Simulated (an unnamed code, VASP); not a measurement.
Pd in VASP and in the unnamed code

Contents of INCAR:

```
SYSTEM = Pd
PREC = Accurate
ENCUT = 600
EDIFF = 1E-6
ISMEAR = -1
SIGMA = 0.05
LREAL = .FALSE.
LASPH = .TRUE.
NELM = 150
ALGO = Normal
ISIF = 3
LWAVE = .FALSE.
LCHARG = .FALSE.
ISPIN = 2
MAGMOM = 0.5
LORBIT = 11
LMAXMIX = 4
GGA = RP
IBRION = 2
NSW = 80
EDIFFG = -0.01
```

Contents of KPOINTS:

```
Automatic mesh
0
G
  14 14 14
  0 0 0
```

File POSCAR:

```
Pd
1.0
   -1.5436681530      1.5436681530      1.5436681530
    1.5436681530     -1.5436681530      1.5436681530
    1.5436681530      1.5436681530     -1.5436681530
Pd
1
Direct
    0.0000000000      0.0000000000      0.0000000000
```

Input for the unnamed code:

```yaml
crystal:
  lattice:
    - [-1.543668153, 1.543668153, 1.543668153]
    - [1.543668153, -1.543668153, 1.543668153]
    - [1.543668153, 1.543668153, -1.543668153]
  atoms:
    - { symbol: Pd, position: [0.0, 0.0, 0.0], spin: 0.5 }
hamiltonian:
  xc: rpbe
  pseudopotentials:
    kind: paw
    paw:
      Pd: "pseudopotentials/Pd.paw"
basis:
  ecutwfc: 420
  fft_grid_basis: typed
kpoints:
  mp_grid: { grid: [14, 14, 14], shift: [0, 0, 0] }
magnetization:
  spin_polarized: true
scf:
  occupations: { method: fermi_dirac, width: 0.05 }
relax:
  max_steps: 60
  f_tol: 0.01
  cell: {}
```

Alike in both runs: task relaxation of cell and atoms; functional RPBE; k mesh 14 × 14 × 14; occupations fermi-dirac, width 0.05 eV; collinear spin.

```csv
,VASP,unnamed code
version,VASP 6.6.1,unnamed code
potentials or method,"VASP PAW PBE potentials, release 64 (Pd)","plane waves (420 eV) with PAW, scalar-relativistic"
plane-wave cutoff (eV),600,420
valence electrons in the cell,10,18
```

```tsv
	VASP	unnamed code	unnamed code less VASP
net moment per atom (μB)	0.00	0.00	0.000
relaxed volume (Å³/atom)	15.88	15.91	+0.032
relaxed length of the cell vector where the two differ most in proportion (Å)	2.743	2.744	+0.0019
```

VASP's potentials were made for PBE, not for RPBE. VASP's potentials hold 10 valence electrons a cell and the unnamed code's 18, so a difference there can come from the potentials and not from the codes. The unnamed code's warnings: seeded moment not kept.
